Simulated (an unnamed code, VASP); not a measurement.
## CaTa in VASP and in the unnamed code

```
Ca Ta
1.0
     3.58558    0.00000    0.00000
     0.00000    3.58558    0.00000
     0.00000    0.00000    3.58558
Ca Ta
1 1
Direct
  0.00000 0.00000 0.00000
  0.50000 0.50000 0.50000
```

Alike in both runs: task single point; functional PBE; k mesh 6 × 6 × 6; occupations gaussian, width 0.1 eV; no spin polarisation.

```csv
,VASP,unnamed code
version,VASP 6.6.1,unnamed code
potentials or method,"VASP PAW PBE potentials, release 64 (Ca_sv, Ta_pv)","scalar-relativistic, plane waves, PAW"
plane-wave cutoff (eV),500,420
valence electrons in the cell,21,23
```

|  | VASP | unnamed code | unnamed code less VASP |
| --- | --- | --- | --- |
| gap on the k mesh at the Fermi level (eV) | none | none | - |
| pressure (GPa) | 4.7 | 4.7 | -0.05 |

A gap of «none» marks a metal or a gap that the smearing closes. The functional is the same, so the differences come from potentials, cutoffs and numerics. VASP's potentials hold 21 valence electrons a cell and the unnamed code's 23, so a difference there can come from the potentials and not from the codes.

Spin-orbit coupling is off throughout.

Cost of the runs:

- unnamed code: 0.39 s of wall time on 1 thread of an AMD EPYC 9B45 (Zen 5), started by `dft run input.yaml --threads 1 --pin off --max-ram 2560MiB --backend cpu --events-out ev --progress --plain --runs-dir out`.

Each time is that of a single run on a shared host, so it is rough. A time includes anything else that the run computed. The unnamed code was a development build. These times show the scale of the cost.
